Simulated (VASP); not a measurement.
# TiO2 in VASP: a series of runs

The runs below take TiO2 through single point, with PBE+D3(BJ).

Everything below comes from runs of VASP 6.6.1. Logs are shortened: lines on timing, memory, paths and dates and some standing lists are left out, and cuts for length are marked.

## (1) The cell of the first run

The cell holds a slab with vacuum, 3 atoms: a = 2.698 Å, b = 2.698 Å, c = 32.000 Å, α = 90.00°, β = 90.00°, γ = 120.00°.

## (2) Single point, PBE+D3(BJ)

File INCAR:

```
SYSTEM = TiO2
PREC = Accurate
ENCUT = 520
EDIFF = 1E-6
ISMEAR = 0
SIGMA = 0.02
LREAL = .FALSE.
LASPH = .TRUE.
NELM = 120
ALGO = Normal
ISIF = 2
LWAVE = .FALSE.
LCHARG = .FALSE.
LDIPOL = .TRUE.
IDIPOL = 3
DIPOL = 0.5 0.5 0.500
GGA = PE
IVDW = 12
NBANDS = 19
GGA_COMPAT = .FALSE.
NELMDL = -8
```

File KPOINTS:

```
regular mesh
0
G
  12 12 1
  0 0 0
```

File POSCAR:

```
TiO2
1.0
    2.6980000000      0.0000000000      0.0000000000
   -1.3490000000      2.3365365394      0.0000000000
    0.0000000000      0.0000000000     32.0000000000
Ti O
1 2
Direct
    0.0000000000      0.0000000000      0.5000000000
    0.3333333333      0.6666666667      0.5352187500
    0.3333333333      0.6666666667      0.4647812500
```

Potentials or basis: VASP PAW PBE potentials, release 64 (Ti_sv, O).

Command:

```
$ cat potpaw_PBE.64/Ti_sv/POTCAR potpaw_PBE.64/O/POTCAR > POTCAR
$ mpirun -np 1 vasp_std > vasp.out
```

OUTCAR:

```text
SYSTEM = TiO2
   PREC = Accurate
   ENCUT = 520
   EDIFF = 1E-6
   ISMEAR = 0
   LREAL = .FALSE.
   LASPH = .TRUE.
   NELM = 120
   ISIF = 2
   GGA = PE
   IVDW = 12
   NELMDL = -8
 IVDW          = 12

 ion  position               nearest neighbor table
   1  0.000  0.000  0.500-   2 1.92   3 1.92   2 1.92   3 1.92   2 1.92   3 1.92
   2  0.333  0.667  0.535-   1 1.92   1 1.92   1 1.92
   3  0.333  0.667  0.465-   1 1.92   1 1.92   1 1.92

  LATTYP: Found a hexagonal cell.
 ALAT       =     2.6980000000
 C/A-ratio  =    11.8606375093

  Lattice vectors:

 A1 = (   2.6980000000,   0.0000000000,   0.0000000000)
 A2 = (  -1.3490000000,   2.3365365394,   0.0000000000)
 A3 = (   0.0000000000,   0.0000000000,  32.0000000000)

Analysis of symmetry for initial positions (statically):
=====================================================================
 Subroutine PRICEL returns:
 Original cell was already a primitive cell.

 Routine SETGRP: Setting up the symmetry group for a
 hexagonal supercell.

 Subroutine GETGRP returns: Found 12 space group operations
 (whereof 12 operations were pure point group operations)
 out of a pool of 24 trial point group operations.

The static configuration has the point symmetry D_3h.

Analysis of symmetry for dynamics (positions and initial velocities):
=====================================================================
 Subroutine PRICEL returns:
 Original cell was already a primitive cell.

 Routine SETGRP: Setting up the symmetry group for a
 hexagonal supercell.

 Subroutine GETGRP returns: Found 12 space group operations
 (whereof 12 operations were pure point group operations)
 out of a pool of 24 trial point group operations.

The dynamic configuration has the point symmetry D_3h.

 Subroutine INISYM returns: Found 12 space group operations
 (whereof 12 operations are pure point group operations),
 and found     1 'primitive' translations

----------------------------------------------------------------------------------------

                                     Primitive cell

  volume of cell :     201.7272

  direct lattice vectors                    reciprocal lattice vectors
     2.698000000  0.000000000  0.000000000     0.370644922  0.213991946  0.000000000
    -1.349000000  2.336536539  0.000000000     0.000000000  0.427983891  0.000000000
     0.000000000  0.000000000 32.000000000     0.000000000  0.000000000  0.031250000
[... 85 lines left out ...]
   NFREE  =      0    steps in history (QN), initial steepest desc. (CG)
   ISIF   =      2    stress and relaxation
   ISYM   =      2    0-nonsym 1-usesym 2-fastsym
   POTIM  = 0.5000    time-step for ionic-motion
   TEBEG  =    0.0;   TEEND  =   0.0 temperature during run
   PSTRESS=    0.0 pullay stress
   NELECT =      24.0000    total number of electrons
   NUPDOWN=      -1.0000    fix difference up-down
   EMIN   =  10.00;   EMAX   =-10.00  energy-range for DOS
   EFERMI =   0.00;   METHOD = LEGACY
   ISMEAR =     0;   SIGMA  =   0.02  broadening in eV -4-tet -1-fermi 0-gaus
   EFERMI_NEDOS =   21; number of points for ismear=-14 and -15
   IALGO  =     38    algorithm
   IMIX   =      4    mixing-type and parameters
     AMIX     =   0.40;   BMIX     =  1.00
     AMIX_MAG =   1.60;   BMIX_MAG =  1.00
  volume/ion in A,a.u.               =      67.24       453.77
  Fermi-wavevector in a.u.,A,eV,Ry     =   0.805175  1.521561  8.820755  0.648307
  Thomas-Fermi vector in A             =   1.913371
   LORBIT       =      0    0 simple, 1 ext, 2 COOP (PROOUT), +10 PAW based schemes
   GGA     = PE    functional components
   LHFCALC =     F    Hartree Fock is set to
   AEXX    =    0.0000 exact exchange contribution
   IVDW    =    12    specifies the selected vdW correction
   LEPSILON=     F    determine dielectric tensor
   LRPA    =     F    only Hartree local field effects (RPA)
 non-spin polarized calculation
 Gauss-broadening in eV      SIGMA  =   0.02
  energy-cutoff  :      520.00
  volume of cell :      201.73
 maximum number of plane-waves:      5505
 NGX is ok and might be reduce to    20
   NGX =  9   NGY =  9   NGZ =119

 dipolmoment           0.000000      0.000000      0.000000 electrons x Angstroem

 number of electron      23.9999982 magnetization

 dipolmoment           0.000000      0.000000     -0.000000 electrons x Angstroem

 Free energy of the ion-electron system (eV)
  ---------------------------------------------------
  ext. energy  EPLUGINS =         0.00000000
  ---------------------------------------------------
  free energy    TOTEN  =       -24.56037620 eV

  energy without entropy =      -24.56037620  energy(sigma->0) =      -24.56037620

 E-fermi :  -6.6946     XC(G=0):  -2.0101

 val. band max:       -6.8855612958   @ k =   0.1667   0.1667   0.0000
 cond. band min:      -5.3671955856   @ k =   0.2500   0.2500   0.0000
 fundamental gap:      1.5183657101
 Fermi energy:        -6.6946244269

 k-point     1 :       0.0000    0.0000    0.0000
  band No.  band energies     occupation
      1     -63.0195      2.00000
      2     -39.3163      2.00000
      3     -38.7925      2.00000
      4     -38.7925      2.00000
      5     -25.0880      2.00000
      6     -22.9965      2.00000
[... 395 lines left out ...]
      6     -23.3251      2.00000
[... 11 lines left out ...]
     18       7.8274      0.00000
     19       9.2305      0.00000

------------------------ aborting loop because EDIFF is reached ----------------------------------------

 vacuum level on the upper side and lower side of the slab       (xc-potential included)        -0.008        -0.008

 Edisp (eV)   -0.49265

 E8    (eV) :    -0.2071

  FORCE on cell =-STRESS in cart. coord.  units (eV):
  Direction    XX          YY          ZZ          XY          YZ          ZX
  --------------------------------------------------------------------------------------
  -------------------------------------------------------------------------------------
  Total       8.34743     8.34743     2.53661     0.00000     0.00000     0.00000
  in kB      66.29775    66.29775    20.14653     0.00000     0.00000     0.00000
  external pressure =       50.91 kB  Pullay stress =        0.00 kB

 VOLUME and BASIS-vectors are now :
 -----------------------------------------------------------------------------
  energy-cutoff  :      520.00
  volume of cell :      201.73
      direct lattice vectors                 reciprocal lattice vectors
     2.698000000  0.000000000  0.000000000     0.370644922  0.213991946  0.000000000
    -1.349000000  2.336536539  0.000000000     0.000000000  0.427983891  0.000000000
     0.000000000  0.000000000 32.000000000     0.000000000  0.000000000  0.031250000

 POSITION                                       TOTAL-FORCE (eV/Angst)
 -----------------------------------------------------------------------------------
      0.00000      0.00000     16.00000         0.000000     -0.000000      0.000000
     -0.00000      1.55769     17.12700        -0.000000     -0.000000      1.148798
     -0.00000      1.55769     14.87300        -0.000000      0.000000     -1.148798
 -----------------------------------------------------------------------------------
    total drift:                               -0.000001      0.000000     -0.000000

  FREE ENERGIE OF THE ION-ELECTRON SYSTEM (eV)
  ---------------------------------------------------
  free  energy   TOTEN  =       -25.0530237841 eV

  energy  without entropy=      -25.0530237841  energy(sigma->0) =      -25.05302378

 vacuum level on the upper side and lower side of the slab         1.958         1.958
```

OSZICAR:

```text
N       E                     dE             d eps       ncg     rms          rms(c)
DAV:   1     0.238333183275E+03    0.23833E+03   -0.12060E+04   882   0.102E+03
DAV:   2     0.276706811956E+01   -0.23557E+03   -0.22513E+03   960   0.289E+02
DAV:   3    -0.303459734095E+02   -0.33113E+02   -0.32954E+02  1117   0.115E+02
DAV:   4    -0.316563489027E+02   -0.13104E+01   -0.13086E+01  1041   0.208E+01
[... 18 lines left out ...]
DAV:  23    -0.245603667737E+02   -0.16175E-04   -0.65065E-07   722   0.496E-03    0.128E-03
DAV:  24    -0.245603726619E+02   -0.58882E-05   -0.11963E-07   637   0.262E-03    0.436E-04
DAV:  25    -0.245603746924E+02   -0.20305E-05   -0.55148E-08   568   0.174E-03    0.344E-04
DAV:  26    -0.245603759650E+02   -0.12726E-05   -0.32621E-08   564   0.131E-03    0.191E-04
DAV:  27    -0.245603762042E+02   -0.23924E-06   -0.42439E-09   496   0.457E-04
   1 F= -.25053024E+02 E0= -.25053024E+02  d E =-.122936E-42
```

stdout:

```text
POSCAR found type information on POSCAR TiO
 POSCAR found :  2 types and       3 ions
 scaLAPACK will be used
 LDA part: xc-table for (Slater+PW92), standard interpolation
 POSCAR, INCAR and KPOINTS ok, starting setup
 FFT: planning ... GRIDC
 FFT: planning ... GRID_SOFT
 FFT: planning ... GRID
 WAVECAR not read
 entering main loop
```

Wall time 1.7 min (1 thread of Intel Xeon 8481C, shared host); peak memory 0.31 GiB.

Results:

```
Free energy                : -25.0530 eV
Largest force              : 1.149 eV/Å
Band gap on the k mesh     : 1.52 eV (least direct gap 1.65 eV)
Dispersion energy per atom : -0.164 eV
```

Forces on the atoms (eV/Å):
```
Ti   0.000  0.000  0.000
O    0.000  0.000  1.149
O    0.000  0.000 -1.149
```

Levels at points of the mesh, in eV from the valence-band top:
```tsv
k point	band 10	band 11	band 12	band 13	band 14	band 15
(0.00, 0.00, 0.00)	-1.31	-1.31	-0.46	3.57	5.02	5.02
(0.50, 0.00, 0.00)	-2.86	-1.11	-0.32	2.06	5.08	5.19
```

## (3) Single point, PBE+D3(BJ)

This run uses another cell than the first one.

File INCAR:

```
SYSTEM = TiO2
  PREC = Accurate
  ENCUT = 520
  EDIFF = 1E-6
  ISMEAR = 0
  SIGMA = 0.02
  LREAL = .FALSE.
  LASPH = .TRUE.
  NELM = 120
  ALGO = Normal
  ISIF = 2
  LWAVE = .FALSE.
  LCHARG = .TRUE.
  LDIPOL = .TRUE.
  IDIPOL = 3
  DIPOL = 0.5 0.5 0.500
  GGA = PE
  IVDW = 12
  LELF = .TRUE.
  LVHAR = .TRUE.
  LVACPOTAV = .TRUE.
  NBANDS = 19
  GGA_COMPAT = .FALSE.
  NELMDL = -8
```

File KPOINTS:

```
Automatic mesh
0
G
  12 12 1
  0 0 0
```

File POSCAR:

```
TiO2
1.0
    2.7550000000      0.0000000000      0.0000000000
   -1.3775000000      2.3858999874      0.0000000000
    0.0000000000      0.0000000000     32.0000000000
Ti O
1 2
Direct
    0.0000000000      0.0000000000      0.5000000000
    0.3333333333      0.6666666667      0.5352187500
    0.3333333333      0.6666666667      0.4647812500
```

Potentials or basis: VASP PAW PBE potentials, release 64 (Ti_sv, O).

Command:

```
$ cat potpaw_PBE.64/Ti_sv/POTCAR potpaw_PBE.64/O/POTCAR > POTCAR
$ mpirun -np 1 vasp_std > vasp.out
```

Run time: 2.6 min. Hardware: 1 thread of Intel Xeon (Emerald Rapids), shared host; peak memory 0.31 GiB.

The run converged. Its results:

| Item | Value |
| --- | --- |
| Free energy | -25.3412 eV |
| Largest force | 0.714 eV/Å |
| Band gap on the k mesh | 1.43 eV (least direct gap 1.58 eV) |
| Dispersion energy per atom | -0.157 eV |
| Ionisation potential of the upper face | 8.78 eV |

Forces on the atoms (eV/Å):
```
Ti   0.000  0.000  0.000
O    0.000  0.000  0.714
O    0.000  0.000 -0.714
```

Levels at points of the mesh, in eV from the valence-band top:
| k point | band 10 | band 11 | band 12 | band 13 | band 14 | band 15 |
| --- | --- | --- | --- | --- | --- | --- |
| (0.00, 0.00, 0.00) | -1.39 | -1.39 | -0.37 | 3.46 | 4.78 | 4.78 |
| (0.50, 0.00, 0.00) | -2.84 | -1.26 | -0.27 | 1.95 | 4.70 | 4.75 |

(Part 1 of 2 ends here.)
